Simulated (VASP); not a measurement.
# FrBr (F-43m) in VASP: notebook, part 2 of 2

VASP 6.6.1.

### 3 Single point, PBE

This run uses another cell than the first one, of 78.17 Å³/atom.

File INCAR:

```
  PREC = Accurate
  ENCUT = 520
  EDIFF = 1E-7
  ISMEAR = 0
  SIGMA = 0.05
  LREAL = F
  LASPH = T
  NELM = 100
  ALGO = Normal
  ISIF = 2
  LWAVE = F
  LCHARG = F
  GGA = PE
  NBANDS = 15
```

File KPOINTS:

```
Automatic mesh
0
Gamma
  4 4 4
```

File POSCAR:

```
FrBr
1.0
    0.0000000000      4.2758032074      4.2758032074
    4.2758032074      0.0000000000      4.2758032074
    4.2758032074      4.2758032074      0.0000000000
Fr Br
1 1
Direct
    0.0000000000      0.0000000000      0.0000000000
    0.2500000000      0.2500000000      0.2500000000
```

Potentials or basis: VASP PAW PBE potentials, release 64 (Fr_sv, Br).

Launch:

```bash
$ cat potpaw_PBE.64/Fr_sv/POTCAR potpaw_PBE.64/Br/POTCAR > POTCAR
$ mpirun -np 1 vasp_std > vasp.out
```

OUTCAR:

```text
PREC = Accurate
   ENCUT = 520
   EDIFF = 1E-7
   ISMEAR = 0
   LREAL = F
   LASPH = T
   NELM = 100
   ISIF = 2
   GGA = PE

 ion  position               nearest neighbor table
   1  0.000  0.000  0.000-
   2  0.250  0.250  0.250-

  LATTYP: Found a face centered cubic cell.
 ALAT       =     8.5516064148

  Lattice vectors:

 A1 = (   0.0000000000,   4.2758032074,   4.2758032074)
 A2 = (   4.2758032074,   0.0000000000,   4.2758032074)
 A3 = (   4.2758032074,   4.2758032074,   0.0000000000)

Analysis of symmetry for initial positions (statically):
=====================================================================
 Subroutine PRICEL returns:
 Original cell was already a primitive cell.

 Routine SETGRP: Setting up the symmetry group for a
 face centered cubic supercell.

 Subroutine GETGRP returns: Found 24 space group operations
 (whereof 24 operations were pure point group operations)
 out of a pool of 48 trial point group operations.

The static configuration has the point symmetry T_d .
[... 154 lines left out ...]
      1     -24.5198      2.00000
      2     -14.6351      2.00000
      3      -8.3005      2.00000
      4      -8.3005      2.00000
      5      -8.3005      2.00000
      6      -2.9074      2.00000
      7      -2.9074      2.00000
      8      -2.9074      2.00000
      9       0.8237      0.00000
     10       4.3640      0.00000
     11       4.3640      0.00000
     12       4.9834      0.00000
     13       4.9834      0.00000
     14       4.9834      0.00000
[... 113 lines left out ...]
      2     -14.6555      2.00000
      3      -8.3804      2.00000
      4      -8.3595      2.00000
      5      -8.2522      2.00000
      6      -3.0174      2.00000
      7      -2.8133      2.00000
      8      -2.7365      2.00000
      9       2.7642      0.00000
     10       3.1105      0.00000
     11       4.2362      0.00000
     12       4.7979      0.00000
     13       4.8583      0.00000
     14       5.1278      0.00000
     15       5.9411      0.00000

------------------------ aborting loop because EDIFF is reached ----------------------------------------

  FORCE on cell =-STRESS in cart. coord.  units (eV):
  Direction    XX          YY          ZZ          XY          YZ          ZX
  --------------------------------------------------------------------------------------
  -------------------------------------------------------------------------------------
  Total       -0.3850655     -0.3850655     -0.3850655      0.0000000      0.0000000     -0.0000000
  in kB       -3.9460449     -3.9460449     -3.9460449      0.0000000      0.0000000     -0.0000000
  external PRESSURE =      -3.9460449 kB  Pullay stress =       0.0000000 kB

 VOLUME and BASIS-vectors are now :
 -----------------------------------------------------------------------------
  energy-cutoff  :      520.00
  volume of cell :      156.34
      direct lattice vectors                 reciprocal lattice vectors
     0.000000000  4.275803207  4.275803207    -0.116937094  0.116937094  0.116937094
     4.275803207  0.000000000  4.275803207     0.116937094 -0.116937094  0.116937094
     4.275803207  4.275803207  0.000000000     0.116937094  0.116937094 -0.116937094

 POSITION                                       TOTAL-FORCE (eV/Angst)
 -----------------------------------------------------------------------------------
      0.00000      0.00000      0.00000         0.000000     -0.000000     -0.000000
      2.13790      2.13790      2.13790        -0.000000      0.000000      0.000000
 -----------------------------------------------------------------------------------
    total drift:                                0.000000      0.000000      0.000000

  FREE ENERGIE OF THE ION-ELECTRON SYSTEM (eV)
  ---------------------------------------------------
  free  energy   TOTEN  =        -5.6621182618 eV

  energy  without entropy=       -5.6621182618  energy(sigma->0) =       -5.66211826
```

stdout:

```text
POSCAR found type information on POSCAR FrBr
 POSCAR found :  2 types and       2 ions
 scaLAPACK will be used
 LDA part: xc-table for (Slater+PW92), standard interpolation
 POSCAR, INCAR and KPOINTS ok, starting setup
 FFT: planning ... GRIDC
 FFT: planning ... GRID_SOFT
 FFT: planning ... GRID
 WAVECAR not read
 entering main loop
```

It took 26 s on 1 thread of AMD EPYC 7R13 (Zen 3), shared host; peak memory 0.28 GiB.

Results:

```
Free energy            : -5.6621 eV
Pressure               : -0.4 GPa
Band gap on the k mesh : 3.56 eV (least direct gap 3.73 eV)
```

Levels at points of the mesh, in eV from the valence-band top:
```tsv
k point	band 5	band 6	band 7	band 8	band 9	band 10	band 11	band 12
(0.00, 0.00, 0.00)	-5.56	-0.17	-0.17	-0.17	3.56	7.10	7.10	7.72
(0.50, 0.00, 0.00)	-5.59	-0.21	-0.10	-0.10	5.28	5.92	6.83	6.83
(0.50, 0.50, 0.00)	-5.54	-0.36	0.00	0.00	5.48	5.80	7.15	7.66
```

Caveat: spin-orbit coupling is left out, which moves the levels of the heavy elements.

### 4 Single point, r2SCAN (72.30 Å³/atom)

File POSCAR:

```
FrBr
1.0
    0.0000000000      4.1659638135      4.1659638135
    4.1659638135      0.0000000000      4.1659638135
    4.1659638135      4.1659638135      0.0000000000
Fr Br
1 1
Direct
    0.0000000000      0.0000000000      0.0000000000
    0.2500000000      0.2500000000      0.2500000000
```

File INCAR.step1:

```
SYSTEM = FrBr
PREC = Accurate
ENCUT = 520
ISMEAR = 0
SIGMA = 0.05
LREAL = .False.
LASPH = .True.
NELM = 100
NBANDS = 15
GGA = PE
ALGO = Normal
EDIFF = 1E-4
LWAVE = .True.
LCHARG = .False.
```

File INCAR.step2:

```
SYSTEM = FrBr
PREC = Accurate
ENCUT = 520
EDIFF = 1E-7
ISMEAR = 0
SIGMA = 0.05
LREAL = .False.
LASPH = .True.
NELM = 100
ALGO = Normal
ISIF = 2
LWAVE = .False.
LCHARG = .False.
METAGGA = R2SCAN
LMIXTAU = .True.
NBANDS = 15
ISTART = 1
```

File KPOINTS:

```
Automatic mesh
0
Gamma
  6 6 6
  0 0 0
```

Launch:

```bash
$ cat potpaw_PBE.64/Fr_sv/POTCAR potpaw_PBE.64/Br/POTCAR > POTCAR
$ cp INCAR.step1 INCAR
$ mpirun -np 1 vasp_std > vasp.out
$ cp INCAR.step2 INCAR
$ mpirun -np 1 vasp_std > vasp.out
```

It took 4 min on 1 thread of Intel Xeon Platinum 8259CL at 2.50GHz (Skylake/Cascade Lake), shared host; peak memory 0.39 GiB.

It converged, with:

```yaml
Free_energy: -79.2994 eV
Pressure: 0.0 GPa
Band_gap_on_the_k_mesh: 4.21 eV (least direct gap 4.44 eV)
```

Levels at points of the mesh, in eV from the valence-band top:
| k point | band 5 | band 6 | band 7 | band 8 | band 9 | band 10 | band 11 | band 12 |
| --- | --- | --- | --- | --- | --- | --- | --- | --- |
| (0.00, 0.00, 0.00) | -5.53 | -0.23 | -0.23 | -0.23 | 4.21 | 7.90 | 7.90 | 8.60 |
| (0.50, 0.00, 0.00) | -5.56 | -0.23 | -0.13 | -0.13 | 6.06 | 6.59 | 7.58 | 7.58 |
| (0.50, 0.50, 0.00) | -5.49 | -0.42 | 0.00 | 0.00 | 6.07 | 6.39 | 8.43 | 8.80 |

Caveat: the PAW data sets were made with another functional, which shifts forces and pressure a little; spin-orbit coupling is left out, which moves the levels of the heavy elements. A k mesh can miss the band edges.
